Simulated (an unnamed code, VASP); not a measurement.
## Cd4SbO in VASP and in the unnamed code

```
CELL_PARAMETERS angstrom
0.00000 4.48059 4.48059
4.48059 0.00000 4.48059
4.48059 4.48059 0.00000
ATOMIC_POSITIONS crystal
Cd 0.11198 0.11198 0.11198
Cd 0.11198 0.11198 0.66407
Cd 0.11198 0.66407 0.11198
Cd 0.66407 0.11198 0.11198
Sb 0.75000 0.75000 0.75000
O 0.25000 0.25000 0.25000
```

Alike in both runs: functional PBE; k mesh 4 × 4 × 4; occupations gaussian, width 0.1 eV; no spin polarisation.

The unnamed code relaxed the structure, and its values are those at the end. VASP's run is a single point on that final structure, the one shown.

|  | VASP | unnamed code |
| --- | --- | --- |
| version | VASP 6.6.1 | unnamed code |
| potentials or method | VASP PAW PBE potentials, release 64 (Cd, Sb, O) | scalar-relativistic, plane waves, PAW |
| plane-wave cutoff (eV) | 520 | 420 |
| valence electrons in the cell | 59 | 101 |

The unnamed code gave:

- gap on the k mesh at the Fermi level (eV): none
- pressure (GPa): 0.4
- rms of the force components (eV/Å): 0.005

Task: What did VASP give for the same quantities?

Result: gap on the k mesh at the Fermi level (eV): none; pressure (GPa): 0.8; rms of the force components (eV/Å): 0.028.

A gap of «none» marks a metal or a gap that the smearing closes. VASP's potentials hold 59 valence electrons a cell and the unnamed code's 101, so a difference there can come from the potentials and not from the codes.

Neither program's run includes spin-orbit coupling.

Time and hardware:

- unnamed code: 66 s of wall time on 1 thread of an Intel Xeon at 2.7 GHz, started by `dft run input.yaml --threads 1 --pin off --max-ram 2560MiB --backend cpu --events-out ev --progress --plain --runs-dir out`.

Each run was timed once on a host shared with other jobs, which can slow it. The unnamed code's time covers its whole relaxation, of 9 steps. The unnamed code was a development build. These times show the scale of the cost.
